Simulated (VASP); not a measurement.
A run of VASP 6.6.1 is set up as follows.

INCAR

```
SYSTEM = Mg8H
ALGO = Normal
DIPOL = 0.5 0.5 0.313
EDIFF = 1E-6
EDIFFG = -0.025
ENCUT = 520
GGA = PE
IBRION = 2
IDIPOL = 3
ISIF = 2
ISMEAR = 0
LASPH = .True.
LCHARG = .False.
LDIPOL = .True.
LREAL = .False.
LWAVE = .False.
NELM = 60
NSW = 36
PREC = Accurate
SIGMA = 0.1
```

The input KPOINTS:

```
k-points
0
Gamma
  4 5 1
  0 0 0
```

The input POSCAR:

```
Mg8H
1.0
    6.4201385733      0.0000000000      0.0000000000
    0.0000000000      5.1379129567      0.0000000000
    0.0000000000      0.0000000000     19.1644777330
Mg H
8 1
Selective dynamics
Direct
    0.0000000000      0.7500000000      0.2087194890  F F F
    0.5000000000      0.7500000000      0.2087194890  F F F
    0.2500000000      0.2500000000      0.2570728643  F F F
    0.7500000000      0.2500000000      0.2570728643  F F F
    0.2500000000      0.7500000000      0.3587181927  F F F
    0.7500000000      0.7500000000      0.3587181927  F F F
    0.0000000000      0.2500000000      0.3999314690  F F F
    0.5000000000      0.2500000000      0.3999314690  F F F
    0.2500000000      0.3750000000      0.3713898506  F F T
```

Potentials or basis: VASP PAW PBE potentials, release 64 (Mg, H).

Run with:

```console
$ cat potpaw_PBE.64/Mg/POTCAR potpaw_PBE.64/H/POTCAR > POTCAR
$ mpirun -np 1 vasp_std > vasp.out
```

What does it give for the energy gained by relaxing?

4.4 meV/atom.

Predict the band gap on the k mesh.

zero (an odd number of electrons rules out a gap without spin polarisation).

The path:
| step | energy change (eV) | largest force on free atoms (eV/Å) | pressure (GPa) |
| --- | --- | --- | --- |
| 1 | 0.0000 | 0.1925 | -0.23 |
| 2 | -0.0018 | 0.1942 | -0.23 |
| 3 | -0.0072 | 0.1959 | -0.23 |
| 4 | -0.0180 | 0.1880 | -0.25 |
| 5 | -0.0354 | 0.1096 | -0.27 |
| 6 | -0.0172 | 0.3500 | -0.26 |
| 7 | -0.0395 | 0.0399 | -0.27 |
| 8 | -0.0400 | 0.0047 | -0.27 |

The PBE relaxation behind this (9 atoms in its input) needed 13 min (wall time) on one MPI rank of Intel Xeon 8481C. The host was shared with other jobs.
